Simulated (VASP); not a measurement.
# ZrTa3N4 (R-3m) in VASP: single point with PBE

Aim: the single point of ZrTa3N4 with PBE.

Everything below comes from runs of VASP 6.6.1. Logs are shortened: lines on timing, memory, paths and dates and some standing lists are left out, and cuts for length are marked.

### 1 The cell of the first run

It takes space group R-3m (No. 166, trigonal). The conventional cell has a = 5.029 Å, b = 5.029 Å, c = 14.423 Å, α = 90.00°, β = 90.00°, γ = 120.00°. Within 3.3 Å of Zr (site symmetry -3m) lie 6 N at 2.51 Å and 6 Ta at 2.81 Å. Ta (site symmetry 2/m) has 4 Ta at 2.51 Å and 6 N at 2.51 to 2.81 Å and 2 Zr at 2.81 Å within 3.3 Å. Within 3.3 Å of N (site symmetry 2/m) lie 6 N at 2.51 to 2.81 Å and 2 Zr at 2.51 Å and 4 Ta at 2.81 Å. N (site symmetry -3m) has 6 Ta at 2.51 Å and 6 N at 2.81 Å within 3.3 Å.

The cell was generated, and may not be a known phase.

### 2 Single point, PBE

Contents of INCAR:

```
SYSTEM = ZrTa3N4
ALGO = Normal
EDIFF = 1E-6
ENCUT = 600
GGA = PE
GGA_COMPAT = .False.
ISIF = 2
ISMEAR = 0
LASPH = .True.
LCHARG = .False.
LREAL = .False.
LWAVE = .False.
NBANDS = 42
NELM = 120
PREC = Accurate
SIGMA = 0.15
```

Contents of KPOINTS:

```
k-points
0
Gamma
  3 3 3
  0 0 0
```

Contents of POSCAR:

```
ZrTa3N4
1.0
    2.5142516623      1.4516038740      4.8075042646
   -2.5142516623      1.4516038740      4.8075042646
    0.0000000000     -2.9032077480      4.8075042646
Zr Ta N
1 3 4
Direct
    0.0000000000      0.0000000000      0.0000000000
    0.0000000000      0.0000000000      0.5000000000
    0.5000000000      0.0000000000      0.0000000000
    0.0000000000      0.5000000000      0.0000000000
    0.5000000000      0.5000000000      0.0000000000
    0.0000000000      0.5000000000      0.5000000000
    0.5000000000      0.0000000000      0.5000000000
    0.5000000000      0.5000000000      0.5000000000
```

Potentials or basis: VASP PAW PBE potentials, release 64 (Zr_sv, Ta_pv, N).

Run with:

```console
$ cat potpaw_PBE.64/Zr_sv/POTCAR potpaw_PBE.64/Ta_pv/POTCAR potpaw_PBE.64/N/POTCAR > POTCAR
$ mpirun -np 1 vasp_std > vasp.out
```

OUTCAR:

```text
SYSTEM = ZrTa3N4
   EDIFF = 1E-6
   ENCUT = 600
   GGA = PE
   ISIF = 2
   ISMEAR = 0
   LASPH = .True.
   LREAL = .False.
   NELM = 120
   PREC = Accurate

 ion  position               nearest neighbor table
   1  0.000  0.000  0.000-   6 2.51   7 2.51   6 2.51   7 2.51   5 2.51   5 2.51   2 2.81   2 2.81
                             3 2.81   3 2.81   4 2.81   4 2.81
   2  0.000  0.000  0.500-   3 2.51   4 2.51   4 2.51   3 2.51   8 2.51   8 2.51   1 2.81   1 2.81

   3  0.500  0.000  0.000-   2 2.51   8 2.51   8 2.51   2 2.51   4 2.51   4 2.51   1 2.81   1 2.81

   4  0.000  0.500  0.000-   2 2.51   8 2.51   2 2.51   8 2.51   3 2.51   3 2.51   1 2.81   1 2.81

   5  0.500  0.500  0.000-   1 2.51   1 2.51
   6  0.000  0.500  0.500-   1 2.51   1 2.51
   7  0.500  0.000  0.500-   1 2.51   1 2.51
   8  0.500  0.500  0.500-   3 2.51   4 2.51   3 2.51   4 2.51   2 2.51   2 2.51

  LATTYP: Found a trigonal (rhomboedric) cell.
 ALAT       =     5.6161118652
 COS(alpha) =     0.5991554455

  Lattice vectors:

 A1 = (   2.5142516623,   1.4516038740,   4.8075042646)
 A2 = (  -2.5142516623,   1.4516038740,   4.8075042646)
 A3 = (   0.0000000000,  -2.9032077480,   4.8075042646)

Analysis of symmetry for initial positions (statically):
=====================================================================
 Subroutine PRICEL returns:
 Original cell was already a primitive cell.

 Routine SETGRP: Setting up the symmetry group for a
 trigonal (rhombohedral) supercell.

 Subroutine GETGRP returns: Found 12 space group operations
 (whereof 12 operations were pure point group operations)
 out of a pool of 12 trial point group operations.

The static configuration has the point symmetry D_3d.

Analysis of symmetry for dynamics (positions and initial velocities):
=====================================================================
 Subroutine PRICEL returns:
 Original cell was already a primitive cell.

 Routine SETGRP: Setting up the symmetry group for a
 trigonal (rhombohedral) supercell.

 Subroutine GETGRP returns: Found 12 space group operations
 (whereof 12 operations were pure point group operations)
 out of a pool of 12 trial point group operations.

The dynamic configuration has the point symmetry D_3d.

 Subroutine INISYM returns: Found 12 space group operations
 (whereof 12 operations are pure point group operations),
 and found     1 'primitive' translations

----------------------------------------------------------------------------------------

                                     Primitive cell

  volume of cell :     105.2756

  direct lattice vectors                    reciprocal lattice vectors
     2.514251662  1.451603874  4.807504265     0.198866330  0.114815529  0.069336045
    -2.514251662  1.451603874  4.807504265    -0.198866330  0.114815529  0.069336045
     0.000000000 -2.903207748  4.807504265     0.000000000 -0.229631058  0.069336045

  length of vectors
     5.616111865  5.616111865  5.616111865     0.239870611  0.239870611  0.239870611

  position of ions in fractional coordinates (direct lattice)
     0.000000000  0.000000000  0.000000000
     0.000000000  0.000000000  0.500000000
     0.500000000  0.000000000  0.000000000
     0.000000000  0.500000000  0.000000000
     0.500000000  0.500000000  0.000000000
     0.000000000  0.500000000  0.500000000
     0.500000000  0.000000000  0.500000000
     0.500000000  0.500000000  0.500000000

  ion indices of the primitive-cell ions
   primitive index   ion index
                 1           1
                 2           2
                 3           3
                 4           4
                 5           5
                 6           6
                 7           7
                 8           8

----------------------------------------------------------------------------------------

 KPOINTS: k-points

Automatic generation of k-mesh.
 Grid dimensions read from file:
 generate k-points for:    3    3    3

 Generating k-lattice:

  Cartesian coordinates                     Fractional coordinates (reciprocal lattice)
     0.066288777  0.038271843  0.023112015     0.333333333 -0.000000000 -0.000000000
    -0.066288777  0.038271843  0.023112015    -0.000000000  0.333333333 -0.000000000
     0.000000000 -0.076543686  0.023112015    -0.000000000 -0.000000000  0.333333333

  Length of vectors
     0.079956870  0.079956870  0.079956870

  Shift w.r.t. Gamma in fractional coordinates (k-lattice)
     0.000000000  0.000000000  0.000000000

 Subroutine IBZKPT returns following result:
 ===========================================

 Found      6 irreducible k-points:

 Following reciprocal coordinates:
            Coordinates               Weight
  0.000000  0.000000  0.000000      1.000000
  0.333333  0.000000 -0.000000      6.000000
  0.333333  0.333333 -0.000000      6.000000
 -0.333333  0.333333  0.000000      6.000000
  0.333333  0.333333  0.333333      2.000000
 -0.333333  0.333333  0.333333      6.000000
   k-points           NKPTS =      6   k-points in BZ     NKDIM =      6   number of bands    NBANDS=     42
   number of dos      NEDOS =    301   number of ions     NIONS =      8
   total plane-waves  NPLWV = 110592
   dimension x,y,z NGX =    48 NGY =   48 NGZ =   48
   dimension x,y,z NGXF=    96 NGYF=   96 NGZF=   96
   ions per type =               1   3   4
   NGX,Y,Z   is equivalent  to a cutoff of  14.21, 14.21, 14.21 a.u.
   NGXF,Y,Z  is equivalent  to a cutoff of  28.42, 28.42, 28.42 a.u.
 SYSTEM =  ZrTa3N4
   PREC   = accura    normal or accurate (medium, high low for compatibility)
   ISTART =      0    job   : 0-new  1-cont  2-samecut
   ICHARG =      2    charge: 1-file 2-atom 10-const
   ISPIN  =      1    spin polarized calculation?
   LNONCOLLINEAR =      F non collinear calculations
   LSORBIT =      F    spin-orbit coupling
   LASPH  =      T    aspherical Exc in radial PAW
   ENCUT  =  600.0 eV  44.10 Ry    6.64 a.u.  11.22 11.22 11.22*2*pi/ulx,y,z
   NELM   =    120;   NELMIN=  2; NELMDL= -5     # of ELM steps
   EDIFF  = 0.1E-05   stopping-criterion for ELM
   LREAL  =      F    real-space projection
   EDIFFG = 0.1E-04   stopping-criterion for IOM
   NSW    =      0    number of steps for IOM
   IBRION =     -1    ionic relax: 0-MD 1-quasi-New 2-CG
   NFREE  =      0    steps in history (QN), initial steepest desc. (CG)
   ISIF   =      2    stress and relaxation
   ISYM   =      2    0-nonsym 1-usesym 2-fastsym
   POTIM  = 0.5000    time-step for ionic-motion
   TEBEG  =    0.0;   TEEND  =   0.0 temperature during run
   PSTRESS=    0.0 pullay stress
   NELECT =      65.0000    total number of electrons
   NUPDOWN=      -1.0000    fix difference up-down
   EMIN   =  10.00;   EMAX   =-10.00  energy-range for DOS
   EFERMI =   0.00;   METHOD = LEGACY
   ISMEAR =     0;   SIGMA  =   0.15  broadening in eV -4-tet -1-fermi 0-gaus
   EFERMI_NEDOS =   21; number of points for ismear=-14 and -15
   IALGO  =     38    algorithm
   IMIX   =      4    mixing-type and parameters
     AMIX     =   0.40;   BMIX     =  1.00
     AMIX_MAG =   1.60;   BMIX_MAG =  1.00
  volume/ion in A,a.u.               =      13.16        88.80
  Fermi-wavevector in a.u.,A,eV,Ry     =   1.394023  2.634322 26.440213  1.943301
  Thomas-Fermi vector in A             =   2.517613
   LORBIT       =      0    0 simple, 1 ext, 2 COOP (PROOUT), +10 PAW based schemes
   GGA     = PE    functional components
   LHFCALC =     F    Hartree Fock is set to
   AEXX    =    0.0000 exact exchange contribution
   IVDW    =     0    specifies the selected vdW correction
   LEPSILON=     F    determine dielectric tensor
   LRPA    =     F    only Hartree local field effects (RPA)
 non-spin polarized calculation
 Gauss-broadening in eV      SIGMA  =   0.15
  energy-cutoff  :      600.00
  volume of cell :      105.28
 maximum number of plane-waves:      3520
 NGX is ok and might be reduce to    48

 number of electron      65.0000004 magnetization

 Free energy of the ion-electron system (eV)
  ---------------------------------------------------
  ext. energy  EPLUGINS =         0.00000000
  ---------------------------------------------------
  free energy    TOTEN  =       -66.08643286 eV

  energy without entropy =      -66.03711372  energy(sigma->0) =      -66.06177329

 E-fermi :   6.2740     XC(G=0): -12.1861

 val. band max:        6.2261158826   @ k =   0.3333   0.3333   0.3333
 cond. band min:       6.3936593152   @ k =   0.0000   0.0000   0.0000
 fundamental gap:      0.1675434326
 Fermi energy:         6.2740361943

 k-point     1 :       0.0000    0.0000    0.0000
  band No.  band energies     occupation
      1     -42.2190      2.00000
      2     -29.7841      2.00000
      3     -28.7875      2.00000
      4     -28.7875      2.00000
      5     -28.4431      2.00000
      6     -27.9583      2.00000
[... 34 lines left out ...]
     41       9.9450      0.00000
     42      10.6413      0.00000

 k-point     2 :       0.3333    0.0000   -0.0000
  band No.  band energies     occupation
      1     -42.2200      2.00000
      2     -29.3381      2.00000
      3     -28.6284      2.00000
      4     -28.4095      2.00000
      5     -28.3409      2.00000
      6     -28.0499      2.00000
[... 34 lines left out ...]
     41       9.4790      0.00000
     42       9.8798      0.00000

 k-point     3 :       0.3333    0.3333   -0.0000
  band No.  band energies     occupation
      1     -42.2212      2.00000
      2     -29.3301      2.00000
      3     -28.6300      2.00000
      4     -28.4094      2.00000
      5     -28.3224      2.00000
      6     -28.0584      2.00000
[... 34 lines left out ...]
     41       9.4858      0.00000
     42       9.6857      0.00000

 k-point     4 :      -0.3333    0.3333    0.0000
  band No.  band energies     occupation
      1     -42.2211      2.00000
      2     -28.6951      2.00000
      3     -28.6848      2.00000
      4     -28.4838      2.00000
      5     -28.2046      2.00000
      6     -28.1763      2.00000
[... 34 lines left out ...]
     41       9.2288      0.00000
     42       9.8523      0.00000

 k-point     5 :       0.3333    0.3333    0.3333
  band No.  band energies     occupation
      1     -42.2226      2.00000
      2     -29.7691      2.00000
      3     -28.7870      2.00000
      4     -28.7870      2.00000
      5     -28.4045      2.00000
      6     -27.9515      2.00000
[... 34 lines left out ...]
     41       9.2887      0.00000
     42       9.3093      0.00000

 k-point     6 :      -0.3333    0.3333    0.3333
  band No.  band energies     occupation
      1     -42.2224      2.00000
      2     -29.3246      2.00000
      3     -28.6274      2.00000
      4     -28.4091      2.00000
      5     -28.3051      2.00000
      6     -28.0577      2.00000
[... 34 lines left out ...]
     41       9.2730      0.00000
     42       9.8736      0.00000

------------------------ aborting loop because EDIFF is reached ----------------------------------------

  FORCE on cell =-STRESS in cart. coord.  units (eV):
  Direction    XX          YY          ZZ          XY          YZ          ZX
  --------------------------------------------------------------------------------------
  -------------------------------------------------------------------------------------
  Total        0.4408374      0.4408374      0.2307286      0.0000000      0.0000000      0.0000000
  in kB        6.7090523      6.7090523      3.5114324      0.0000000      0.0000000      0.0000000
  external PRESSURE =       5.6431790 kB  Pullay stress =       0.0000000 kB

 VOLUME and BASIS-vectors are now :
 -----------------------------------------------------------------------------
  energy-cutoff  :      600.00
  volume of cell :      105.28
      direct lattice vectors                 reciprocal lattice vectors
     2.514251662  1.451603874  4.807504265     0.198866330  0.114815529  0.069336045
    -2.514251662  1.451603874  4.807504265    -0.198866330  0.114815529  0.069336045
     0.000000000 -2.903207748  4.807504265     0.000000000 -0.229631058  0.069336045

 POSITION                                       TOTAL-FORCE (eV/Angst)
 -----------------------------------------------------------------------------------
      0.00000      0.00000      0.00000         0.000000      0.000000      0.000000
      0.00000     -1.45160      2.40375         0.000000      0.000000     -0.000000
      1.25713      0.72580      2.40375         0.000000      0.000000     -0.000000
     -1.25713      0.72580      2.40375        -0.000000     -0.000000      0.000000
      0.00000      1.45160      4.80750        -0.000000      0.000000      0.000000
     -1.25713     -0.72580      4.80750        -0.000000      0.000000      0.000000
      1.25713     -0.72580      4.80750        -0.000000     -0.000000     -0.000000
      0.00000      0.00000      7.21126         0.000000      0.000000      0.000000
 -----------------------------------------------------------------------------------
    total drift:                               -0.000000     -0.000000      0.000000

  FREE ENERGIE OF THE ION-ELECTRON SYSTEM (eV)
  ---------------------------------------------------
  free  energy   TOTEN  =       -66.0864328648 eV

  energy  without entropy=      -66.0371137165  energy(sigma->0) =      -66.06177329
```

Wall time 56 s (1 thread of Intel Xeon 8481C, shared host); peak memory 0.32 GiB.

What came out:

| Item | Value |
| --- | --- |
| Free energy | -66.0864 eV |
| Pressure | 0.6 GPa |
| Band gap on the k mesh | zero (an odd number of electrons rules out a gap without spin polarisation) |

Caveat: the k points lie up to 0.50 Å⁻¹ apart, too coarse for converged energies and pressures of a metal; spin-orbit coupling is left out, which moves the levels of the heavy elements; an odd number of electrons without spin polarisation forces a metal; a magnetic or distorted state may lie lower.

The gap in the log of VASP goes by the Fermi energy; the results here count the filled bands.